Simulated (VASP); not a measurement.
# GaP in VASP: single point with PBE

Aim: the single point of GaP with PBE.

Program: VASP 6.6.1. These are calculated values, not measurements. Logs are shortened: lines on timing, memory, paths and dates and some standing lists are left out, and cuts for length are marked.

### Step 1. The cell of the first run

The cell holds a slab with vacuum, 8 atoms: a = 3.893 Å, b = 3.893 Å, c = 25.330 Å, α = 90.00°, β = 90.00°, γ = 120.00°.

### Step 2. Single point, PBE

File INCAR:

```
SYSTEM = GaP
ALGO = Normal
DIPOL = 0.5 0.5 0.500
EDIFF = 1E-6
ENCUT = 520
GGA = PE
IDIPOL = 3
ISIF = 2
ISMEAR = 0
LASPH = .True.
LCHARG = .False.
LDIPOL = .True.
LREAL = .False.
LWAVE = .False.
NBANDS = 46
NELM = 100
PREC = Accurate
SIGMA = 0.05
```

File KPOINTS:

```
k-points
0
Gamma
  9 9 3
  0 0 0
```

File POSCAR:

```
GaP
1.0
    3.8926748893      0.0000000000      0.0000000000
   -1.9463374447      3.3711553428      0.0000000000
    0.0000000000      0.0000000000     25.3296561479
P Ga
4 4
Direct
    0.0000000000      0.0000000000      0.2960956105
    0.3333333333      0.6666666667      0.4215752348
    0.6666666667      0.3333333333      0.5470548591
    0.0000000000      0.0000000000      0.6725344835
    0.3333333333      0.6666666667      0.3274655165
    0.6666666667      0.3333333333      0.4529451409
    0.0000000000      0.0000000000      0.5784247652
    0.3333333333      0.6666666667      0.7039043895
```

Potentials or basis: VASP PAW PBE potentials, release 64 (P, Ga_d).

Launch:

```bash
$ cat potpaw_PBE.64/P/POTCAR potpaw_PBE.64/Ga_d/POTCAR > POTCAR
$ mpirun -np 1 vasp_std > vasp.out
```

OUTCAR:

```text
SYSTEM = GaP
   EDIFF = 1E-6
   ENCUT = 520
   GGA = PE
   ISIF = 2
   ISMEAR = 0
   LASPH = .True.
   LREAL = .False.
   NELM = 100
   PREC = Accurate

 ion  position               nearest neighbor table
   1  0.000  0.000  0.296-   5 2.38   5 2.38   5 2.38
   2  0.333  0.667  0.422-   6 2.38   6 2.38   6 2.38   5 2.38
   3  0.667  0.333  0.547-   6 2.38   7 2.38   7 2.38   7 2.38
   4  0.000  0.000  0.673-   8 2.38   8 2.38   8 2.38   7 2.38
   5  0.333  0.667  0.327-   1 2.38   1 2.38   1 2.38   2 2.38
   6  0.667  0.333  0.453-   3 2.38   2 2.38   2 2.38   2 2.38
   7  0.000  0.000  0.578-   3 2.38   3 2.38   3 2.38   4 2.38
   8  0.333  0.667  0.704-   4 2.38   4 2.38   4 2.38

  LATTYP: Found a hexagonal cell.
 ALAT       =     3.8926748893
 C/A-ratio  =     6.5070053031

  Lattice vectors:

 A1 = (   3.8926748893,   0.0000000000,   0.0000000000)
 A2 = (  -1.9463374447,   3.3711553428,   0.0000000000)
 A3 = (   0.0000000000,   0.0000000000,  25.3296561479)

Analysis of symmetry for initial positions (statically):
=====================================================================
 Subroutine PRICEL returns:
 Original cell was already a primitive cell.

 Routine SETGRP: Setting up the symmetry group for a
 hexagonal supercell.

 Subroutine GETGRP returns: Found  6 space group operations
 (whereof  6 operations were pure point group operations)
 out of a pool of 24 trial point group operations.

The static configuration has the point symmetry C_3v.

Analysis of symmetry for dynamics (positions and initial velocities):
=====================================================================
 Subroutine PRICEL returns:
 Original cell was already a primitive cell.

 Routine SETGRP: Setting up the symmetry group for a
 hexagonal supercell.

 Subroutine GETGRP returns: Found  6 space group operations
 (whereof  6 operations were pure point group operations)
 out of a pool of 24 trial point group operations.

The dynamic configuration has the point symmetry C_3v.

 Subroutine INISYM returns: Found  6 space group operations
 (whereof  6 operations are pure point group operations),
 and found     1 'primitive' translations

----------------------------------------------------------------------------------------

                                     Primitive cell

  volume of cell :     332.3963

  direct lattice vectors                    reciprocal lattice vectors
     3.892674889  0.000000000  0.000000000     0.256892761  0.148317105  0.000000000
    -1.946337445  3.371155343  0.000000000     0.000000000  0.296634209  0.000000000
     0.000000000  0.000000000 25.329656148     0.000000000  0.000000000  0.039479415

  length of vectors
     3.892674889  3.892674889 25.329656148     0.296634209  0.296634209  0.039479415

  position of ions in fractional coordinates (direct lattice)
     0.000000000  0.000000000  0.296095610
     0.333333333  0.666666667  0.421575235
     0.666666667  0.333333333  0.547054859
     0.000000000  0.000000000  0.672534484
     0.333333333  0.666666667  0.327465516
     0.666666667  0.333333333  0.452945141
     0.000000000  0.000000000  0.578424765
     0.333333333  0.666666667  0.703904390

  ion indices of the primitive-cell ions
   primitive index   ion index
                 1           1
                 2           2
                 3           3
                 4           4
                 5           5
                 6           6
                 7           7
                 8           8

----------------------------------------------------------------------------------------

 KPOINTS: k-points

Automatic generation of k-mesh.
 Grid dimensions read from file:
 generate k-points for:    9    9    3

 Generating k-lattice:

  Cartesian coordinates                     Fractional coordinates (reciprocal lattice)
     0.028543640  0.016479678  0.000000000     0.111111111  0.000000000  0.000000000
     0.000000000  0.032959357  0.000000000     0.000000000  0.111111111  0.000000000
     0.000000000  0.000000000  0.013159805     0.000000000  0.000000000  0.333333333

  Length of vectors
     0.032959357  0.032959357  0.013159805

  Shift w.r.t. Gamma in fractional coordinates (k-lattice)
     0.000000000  0.000000000  0.000000000

 Subroutine IBZKPT returns following result:
 ===========================================

 Found     31 irreducible k-points:

 Following reciprocal coordinates:
            Coordinates               Weight
  0.000000  0.000000  0.000000      1.000000
  0.111111  0.000000  0.000000      6.000000
  0.222222  0.000000  0.000000      6.000000
  0.333333 -0.000000  0.000000      6.000000
  0.444444  0.000000  0.000000      6.000000
  0.111111  0.111111  0.000000      6.000000
[... 16 lines left out ...]
  0.222222  0.111111  0.333333     12.000000
 -0.111111  0.333333  0.333333     12.000000
 [... further k-points ...]
   k-points           NKPTS =     31   k-points in BZ     NKDIM =     31   number of bands    NBANDS=     46
   number of dos      NEDOS =    301   number of ions     NIONS =      8
   total plane-waves  NPLWV = 172800
   dimension x,y,z NGX =    30 NGY =   30 NGZ =  192
   dimension x,y,z NGXF=    60 NGYF=   60 NGZF=  384
   ions per type =               4   4
   NGX,Y,Z   is equivalent  to a cutoff of  12.81, 12.81, 12.60 a.u.
   NGXF,Y,Z  is equivalent  to a cutoff of  25.62, 25.62, 25.20 a.u.
 SYSTEM =  GaP
   PREC   = accura    normal or accurate (medium, high low for compatibility)
   ISTART =      0    job   : 0-new  1-cont  2-samecut
   ICHARG =      2    charge: 1-file 2-atom 10-const
   ISPIN  =      1    spin polarized calculation?
   LNONCOLLINEAR =      F non collinear calculations
   LSORBIT =      F    spin-orbit coupling
   LASPH  =      T    aspherical Exc in radial PAW
   ENCUT  =  520.0 eV  38.22 Ry    6.18 a.u.   7.24  7.24 47.10*2*pi/ulx,y,z
   NELM   =    100;   NELMIN=  2; NELMDL= -5     # of ELM steps
   EDIFF  = 0.1E-05   stopping-criterion for ELM
   LREAL  =      F    real-space projection
   EDIFFG = 0.1E-04   stopping-criterion for IOM
   NSW    =      0    number of steps for IOM
   IBRION =     -1    ionic relax: 0-MD 1-quasi-New 2-CG
   NFREE  =      0    steps in history (QN), initial steepest desc. (CG)
   ISIF   =      2    stress and relaxation
   ISYM   =      2    0-nonsym 1-usesym 2-fastsym
   POTIM  = 0.5000    time-step for ionic-motion
   TEBEG  =    0.0;   TEEND  =   0.0 temperature during run
   PSTRESS=    0.0 pullay stress
   NELECT =      72.0000    total number of electrons
   NUPDOWN=      -1.0000    fix difference up-down
   EMIN   =  10.00;   EMAX   =-10.00  energy-range for DOS
   EFERMI =   0.00;   METHOD = LEGACY
   ISMEAR =     0;   SIGMA  =   0.05  broadening in eV -4-tet -1-fermi 0-gaus
   EFERMI_NEDOS =   21; number of points for ismear=-14 and -15
   IALGO  =     38    algorithm
   IMIX   =      4    mixing-type and parameters
     AMIX     =   0.40;   BMIX     =  1.00
     AMIX_MAG =   1.60;   BMIX_MAG =  1.00
  volume/ion in A,a.u.               =      41.55       280.39
  Fermi-wavevector in a.u.,A,eV,Ry     =   0.983181  1.857943 13.152009  0.966645
  Thomas-Fermi vector in A             =   2.114320
   LORBIT       =      0    0 simple, 1 ext, 2 COOP (PROOUT), +10 PAW based schemes
   GGA     = PE    functional components
   LHFCALC =     F    Hartree Fock is set to
   AEXX    =    0.0000 exact exchange contribution
   IVDW    =     0    specifies the selected vdW correction
   LEPSILON=     F    determine dielectric tensor
   LRPA    =     F    only Hartree local field effects (RPA)
 non-spin polarized calculation
 Gauss-broadening in eV      SIGMA  =   0.05
  energy-cutoff  :      520.00
  volume of cell :      332.40
 maximum number of plane-waves:      9005
 NGX is ok and might be reduce to    30

 number of electron      72.0000023 magnetization

 dipolmoment           0.000000      0.000000     -0.178072 electrons x Angstroem

 Free energy of the ion-electron system (eV)
  ---------------------------------------------------
  ext. energy  EPLUGINS =         0.00000000
  ---------------------------------------------------
  free energy    TOTEN  =       -34.12436437 eV

  energy without entropy =      -34.11419809  energy(sigma->0) =      -34.11928123

 E-fermi :  -0.1336     XC(G=0):  -5.4568

 val. band max:       -0.1961927567   @ k =   0.2222   0.2222   0.0000
 cond. band min:      -0.1297610596   @ k =   0.4444   0.0000   0.0000
 fundamental gap:      0.0664316972
 Fermi energy:        -0.1336273728

 k-point     1 :       0.0000    0.0000    0.0000
  band No.  band energies     occupation
      1     -15.5280      2.00000
      2     -15.4748      2.00000
      3     -15.4748      2.00000
      4     -15.4074      2.00000
      5     -15.4074      2.00000
      6     -15.3643      2.00000
[... 38 lines left out ...]
     45       3.8536      0.00000
     46       3.8536      0.00000

 k-point     2 :       0.1111    0.0000    0.0000
  band No.  band energies     occupation
      1     -15.5296      2.00000
      2     -15.4777      2.00000
      3     -15.4733      2.00000
      4     -15.4088      2.00000
      5     -15.4043      2.00000
      6     -15.3602      2.00000
[... 38 lines left out ...]
     45       3.7908      0.00000
     46       4.1310      0.00000

 k-point     3 :       0.2222    0.0000    0.0000
  band No.  band energies     occupation
      1     -15.5392      2.00000
      2     -15.4785      2.00000
      3     -15.4705      2.00000
      4     -15.4119      2.00000
      5     -15.3955      2.00000
      6     -15.3532      2.00000
[... 1018 lines left out ...]
     45       4.5472      0.00000
     46       4.7213      0.00000

 k-point    24 :      -0.1111    0.3333    0.3333
  band No.  band energies     occupation
      1     -15.5481      2.00000
      2     -15.4765      2.00000
      3     -15.4690      2.00000
      4     -15.4130      2.00000
      5     -15.3896      2.00000
      6     -15.3507      2.00000
[... 38 lines left out ...]
     45       4.5459      0.00000
     46       4.7239      0.00000

 [... further k-points ...]

------------------------ aborting loop because EDIFF is reached ----------------------------------------

 vacuum level on the upper side and lower side of the slab       (xc-potential included)        -1.301         1.087

  FORCE on cell =-STRESS in cart. coord.  units (eV):
  Direction    XX          YY          ZZ          XY          YZ          ZX
  --------------------------------------------------------------------------------------
  -------------------------------------------------------------------------------------
  Total       -1.1030023     -1.1030023      2.1402291      0.0000000      0.0000000      0.0000000
  in kB       -5.3165609     -5.3165609     10.3160787      0.0000000      0.0000000      0.0000000
  external PRESSURE =      -0.1056810 kB  Pullay stress =       0.0000000 kB

 VOLUME and BASIS-vectors are now :
 -----------------------------------------------------------------------------
  energy-cutoff  :      520.00
  volume of cell :      332.40
      direct lattice vectors                 reciprocal lattice vectors
     3.892674889  0.000000000  0.000000000     0.256892761  0.148317105  0.000000000
    -1.946337445  3.371155343  0.000000000     0.000000000  0.296634209  0.000000000
     0.000000000  0.000000000 25.329656148     0.000000000  0.000000000  0.039479415

 POSITION                                       TOTAL-FORCE (eV/Angst)
 -----------------------------------------------------------------------------------
      0.00000      0.00000      7.50000         0.000000      0.000000      0.052373
     -0.00000      2.24744     10.67836         0.000000      0.000000      0.557506
      1.94634      1.12372     13.85671         0.000000      0.000000      0.381809
      0.00000      0.00000     17.03507         0.000000      0.000000      0.671893
     -0.00000      2.24744      8.29459        -0.000000     -0.000000     -0.478564
      1.94634      1.12372     11.47294         0.000000     -0.000000     -0.412031
      0.00000      0.00000     14.65130         0.000000      0.000000     -0.487850
     -0.00000      2.24744     17.82966        -0.000000      0.000000     -0.285136
 -----------------------------------------------------------------------------------
    total drift:                               -0.000007      0.000003     -0.000278

  FREE ENERGIE OF THE ION-ELECTRON SYSTEM (eV)
  ---------------------------------------------------
  free  energy   TOTEN  =       -34.1243643732 eV

  energy  without entropy=      -34.1141980950  energy(sigma->0) =      -34.11928123

 vacuum level on the upper side and lower side of the slab         3.495         5.937
```

It took 20 min on 1 thread of AMD EPYC 7R43 (Zen 3), shared host; peak memory 0.57 GiB.

What came out:

- Free energy: -34.1244 eV
- Largest force: 0.672 eV/Å
- Band gap on the k mesh: zero (bands 36 and 37 overlap by 0.29 eV)

Forces in eV/Å, atoms in the order of the input:
```
P    0.000  0.000  0.052
P    0.000  0.000  0.558
P    0.000  0.000  0.382
P    0.000  0.000  0.672
Ga   0.000  0.000 -0.479
Ga   0.000  0.000 -0.412
Ga   0.000  0.000 -0.488
Ga   0.000  0.000 -0.285
```

The gap in the log of VASP goes by the Fermi energy; the results here count the filled bands.